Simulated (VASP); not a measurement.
# HfWS4 (P-6m2) in VASP: notebook, part 3 of 3

VASP 6.6.1.

**5. Single point, PBE**

Input file INCAR:

```
  PREC = Accurate
  ENCUT = 520
  EDIFF = 1E-6
  ISMEAR = 0
  SIGMA = 0.1
  LREAL = F
  LASPH = T
  NELM = 100
  ALGO = Normal
  ISIF = 2
  LWAVE = F
  LCHARG = F
  GGA = PE
  NBANDS = 33
```

Input file KPOINTS:

```
regular mesh
0
Gamma
  6 6 12
```

Input file POSCAR:

```
HfWS4
1.0
    6.3444883133      0.0000000000      0.0000000000
   -3.1722441567      5.4944880534      0.0000000000
    0.0000000000      0.0000000000      3.2275452953
Hf W S
1 1 4
Direct
    0.6666666667      0.3333333333      0.0000000000
    0.0000000000      0.0000000000      0.0000000000
    0.3333333333      0.6666666667      0.0000000000
    0.6792861761      0.8396430880      0.5000000000
    0.1603569120      0.8396430880      0.5000000000
    0.1603569120      0.3207138239      0.5000000000
```

Potentials or basis: VASP PAW PBE potentials, release 64 (Hf_pv, W_sv, S).

On the command line:

```
> cat potpaw_PBE.64/Hf_pv/POTCAR potpaw_PBE.64/W_sv/POTCAR potpaw_PBE.64/S/POTCAR > POTCAR
> mpirun -np 1 vasp_std > vasp.out
```

OUTCAR:

```text
PREC = Accurate
   ENCUT = 520
   EDIFF = 1E-6
   ISMEAR = 0
   LREAL = F
   LASPH = T
   NELM = 100
   ISIF = 2
   GGA = PE

 ion  position               nearest neighbor table
   1  0.667  0.333  0.000-   2 3.66   2 3.66   2 3.66
   2  0.000  0.000  0.000-   4 2.39   4 2.39   6 2.39   6 2.39   5 2.39   5 2.39   1 3.66   1 3.66
                             1 3.66
   3  0.333  0.667  0.000-   5 2.49   5 2.49   4 2.49   4 2.49   6 2.49   6 2.49
   4  0.679  0.840  0.500-   2 2.39   2 2.39   3 2.49   3 2.49
   5  0.160  0.840  0.500-   2 2.39   2 2.39   3 2.49   3 2.49
   6  0.160  0.321  0.500-   2 2.39   2 2.39   3 2.49   3 2.49

  LATTYP: Found a hexagonal cell.
 ALAT       =     6.3444883133
 C/A-ratio  =     0.5087164064

  Lattice vectors:

 A1 = (   6.3444883133,   0.0000000000,   0.0000000000)
 A2 = (  -3.1722441567,   5.4944880534,   0.0000000000)
 A3 = (   0.0000000000,   0.0000000000,   3.2275452953)

Analysis of symmetry for initial positions (statically):
=====================================================================
 Subroutine PRICEL returns:
 Original cell was already a primitive cell.

 Routine SETGRP: Setting up the symmetry group for a
 hexagonal supercell.

 Subroutine GETGRP returns: Found 12 space group operations
 (whereof 12 operations were pure point group operations)
 out of a pool of 24 trial point group operations.

The static configuration has the point symmetry D_3h.

Analysis of symmetry for dynamics (positions and initial velocities):
=====================================================================
 Subroutine PRICEL returns:
 Original cell was already a primitive cell.

 Routine SETGRP: Setting up the symmetry group for a
 hexagonal supercell.

 Subroutine GETGRP returns: Found 12 space group operations
 (whereof 12 operations were pure point group operations)
 out of a pool of 24 trial point group operations.

[... 130 lines left out ...]
  Fermi-wavevector in a.u.,A,eV,Ry     =   1.232414  2.328924 20.665121  1.518844
  Thomas-Fermi vector in A             =   2.367185
   LORBIT       =      0    0 simple, 1 ext, 2 COOP (PROOUT), +10 PAW based schemes
   GGA     = PE    functional components
   LHFCALC =     F    Hartree Fock is set to
   AEXX    =    0.0000 exact exchange contribution
   IVDW    =     0    specifies the selected vdW correction
   LEPSILON=     F    determine dielectric tensor
   LRPA    =     F    only Hartree local field effects (RPA)
 non-spin polarized calculation
 Gauss-broadening in eV      SIGMA  =   0.10
  energy-cutoff  :      520.00
  volume of cell :      112.51
 maximum number of plane-waves:      3066
 NGX is ok and might be reduce to    48

 number of electron      47.9999997 magnetization

 Free energy of the ion-electron system (eV)
  ---------------------------------------------------
  ext. energy  EPLUGINS =         0.00000000
  ---------------------------------------------------
  free energy    TOTEN  =       -36.39528456 eV

  energy without entropy =      -36.36633907  energy(sigma->0) =      -36.38081182

 E-fermi :   7.0720     XC(G=0): -10.8782

 val. band max:        7.0612792284   @ k =   0.3333   0.3333   0.3333
 cond. band min:       7.0728286843   @ k =   0.3333   0.1667   0.3333
 fundamental gap:      0.0115494559
 Fermi energy:         7.0719817928

 k-point     1 :       0.0000    0.0000    0.0000
  band No.  band energies     occupation
      1     -67.3265      2.00000
      2     -31.6227      2.00000
      3     -31.5599      2.00000
      4     -31.5599      2.00000
      5     -25.5254      2.00000
      6     -25.5254      2.00000
[... 853 lines left out ...]
     32       9.4421      0.00000
     33      11.1671      0.00000

 [... further k-points ...]

------------------------ aborting loop because EDIFF is reached ----------------------------------------

  FORCE on cell =-STRESS in cart. coord.  units (eV):
  Direction    XX          YY          ZZ          XY          YZ          ZX
  --------------------------------------------------------------------------------------
  -------------------------------------------------------------------------------------
  Total       -0.0525225     -0.0525225     -0.0679377      0.0000000      0.0000000      0.0000000
  in kB       -0.7479283     -0.7479283     -0.9674422      0.0000000      0.0000000      0.0000000
  external PRESSURE =      -0.8210996 kB  Pullay stress =       0.0000000 kB

 VOLUME and BASIS-vectors are now :
 -----------------------------------------------------------------------------
  energy-cutoff  :      520.00
  volume of cell :      112.51
      direct lattice vectors                 reciprocal lattice vectors
     6.344488313  0.000000000  0.000000000     0.157617124  0.091000289  0.000000000
    -3.172244157  5.494488053  0.000000000     0.000000000  0.182000578  0.000000000
     0.000000000  0.000000000  3.227545295     0.000000000  0.000000000  0.309832987

 POSITION                                       TOTAL-FORCE (eV/Angst)
 -----------------------------------------------------------------------------------
      3.17224      1.83150      0.00000        -0.000000      0.000000     -0.000000
      0.00000      0.00000      0.00000        -0.000000     -0.000000     -0.000000
     -0.00000      3.66299      0.00000        -0.000000      0.000000     -0.000000
      1.64617      4.61341      1.61377        -0.015957     -0.009213      0.000000
     -1.64617      4.61341      1.61377         0.015957     -0.009213      0.000000
      0.00000      1.76216      1.61377        -0.000000      0.018426     -0.000000
 -----------------------------------------------------------------------------------
    total drift:                               -0.000000      0.000000      0.000000

  FREE ENERGIE OF THE ION-ELECTRON SYSTEM (eV)
  ---------------------------------------------------
  free  energy   TOTEN  =       -36.3952845647 eV

  energy  without entropy=      -36.3663390701  energy(sigma->0) =      -36.38081182
```

OSZICAR:

```text
N       E                     dE             d eps       ncg     rms          rms(c)
DAV:   1     0.338074896027E+03    0.33807E+03   -0.23303E+04  3234   0.140E+03
DAV:   2    -0.143926804503E+02   -0.35247E+03   -0.33395E+03  3755   0.351E+02
DAV:   3    -0.391817251719E+02   -0.24789E+02   -0.23715E+02  4265   0.787E+01
DAV:   4    -0.397930670899E+02   -0.61134E+00   -0.60397E+00  3969   0.128E+01
DAV:   5    -0.398071279810E+02   -0.14061E-01   -0.14045E-01  4240   0.192E+00    0.344E+01
DAV:   6    -0.377126586848E+02    0.20945E+01   -0.12843E+01  4098   0.154E+01    0.240E+01
DAV:   7    -0.367802702657E+02    0.93239E+00   -0.59885E+00  4078   0.861E+00    0.125E+01
DAV:   8    -0.367515083407E+02    0.28762E-01   -0.24034E+00  3992   0.574E+00    0.707E+00
DAV:   9    -0.363995331521E+02    0.35198E+00   -0.78686E-01  4013   0.442E+00    0.301E+00
DAV:  10    -0.363968857126E+02    0.26474E-02   -0.66137E-02  3946   0.109E+00    0.101E+00
DAV:  11    -0.363953092254E+02    0.15765E-02   -0.11518E-02  3982   0.552E-01    0.554E-01
DAV:  12    -0.363953495688E+02   -0.40343E-04   -0.12556E-03  3888   0.180E-01    0.932E-02
DAV:  13    -0.363952818448E+02    0.67724E-04   -0.21269E-04  3893   0.629E-02    0.605E-02
DAV:  14    -0.363952867233E+02   -0.48785E-05   -0.51997E-05  3984   0.327E-02    0.266E-02
DAV:  15    -0.363952841872E+02    0.25361E-05   -0.70508E-06  3843   0.117E-02    0.102E-02
DAV:  16    -0.363952845647E+02   -0.37755E-06   -0.14914E-06  2142   0.585E-03
   1 F= -.36395285E+02 E0= -.36380812E+02  d E =-.289455E-01
```

stdout:

```text
POSCAR found type information on POSCAR HfW S
 POSCAR found :  3 types and       6 ions
 scaLAPACK will be used
 LDA part: xc-table for (Slater+PW92), standard interpolation
 POSCAR, INCAR and KPOINTS ok, starting setup
 FFT: planning ... GRIDC
 FFT: planning ... GRID_SOFT
 FFT: planning ... GRID
 WAVECAR not read
 entering main loop
```

Run time: 3.2 min. Hardware: 1 thread of Intel Xeon Platinum 8375C at 2.90GHz (Ice Lake), shared host; peak memory 0.33 GiB.

What came out:

| Property | Result |
| --- | --- |
| Free energy | -36.3953 eV |
| Pressure | -0.1 GPa |
| Largest force | 0.018 eV/Å |
| Band gap on the k mesh | zero (bands 24 and 25 overlap by 0.63 eV) |

Forces on the atoms (eV/Å):
```
Hf   0.000  0.000  0.000
W    0.000  0.000  0.000
S    0.000  0.000  0.000
S   -0.016 -0.009  0.000
S    0.016 -0.009  0.000
S    0.000  0.018  0.000
```

Levels at points of the mesh, in eV from the Fermi level:
```tsv
k point	band 22	band 23	band 24	band 25	band 26	band 27
(0.00, 0.00, 0.00)	-1.76	-0.01	-0.01	0.72	0.74	0.98
(0.50, 0.00, 0.00)	-1.69	-1.10	-0.28	0.70	0.75	1.63
(0.00, 0.00, 0.50)	-1.03	-0.59	-0.59	0.43	0.92	1.06
(0.50, 0.00, 0.50)	-1.58	-0.84	-0.62	-0.39	0.41	0.74
```

Caveat: spin-orbit coupling is left out, which moves the levels of the heavy elements.

**6. The runs side by side**

| cell | k mesh | gap on the mesh (eV) | pressure (GPa) | largest force (eV/Å) |
| --- | --- | --- | --- | --- |
| a = 6.339, b = 6.339, c = 3.228 Å, angles 90.0, 90.0, 120.0°, 6 atoms, atomic positions A | 3 × 3 × 6 | none | -0.3 | 0.01 |
| a = 6.338, b = 6.338, c = 3.235 Å, angles 90.0, 90.0, 120.0°, 6 atoms, atomic positions B | 6 × 6 × 4 | none | -0.1 | 0.03 |
| a = 5.696, b = 5.696, c = 4.654 Å, angles 90.0, 90.0, 120.0°, 6 atoms, atomic positions C | 6 × 6 × 4 | none | -17.1 | 1.59 |
| a = 6.344, b = 6.344, c = 3.228 Å, angles 90.0, 90.0, 120.0°, 6 atoms, atomic positions B | 6 × 6 × 12 | none | -0.1 | 0.02 |

Alike in all rows: task single point; level PBE; potentials or basis VASP PAW PBE potentials, release 64 (Hf_pv, W_sv, S); no spin polarisation; cutoff (eV) 520; smearing gaussian 0.1 eV.

Caveats: some runs use coarse meshes; spin-orbit coupling is left out, which moves the levels of the heavy elements; the cell stands under tension (at least some runs); forces of over 1 eV/Å act on the atoms, so gaps and moduli don't describe the material at rest (at least some runs).

Total energies depend on the potentials used, so only differences within one code and one set of settings carry meaning.

The gap in the log of VASP goes by the Fermi energy; the results here count the filled bands.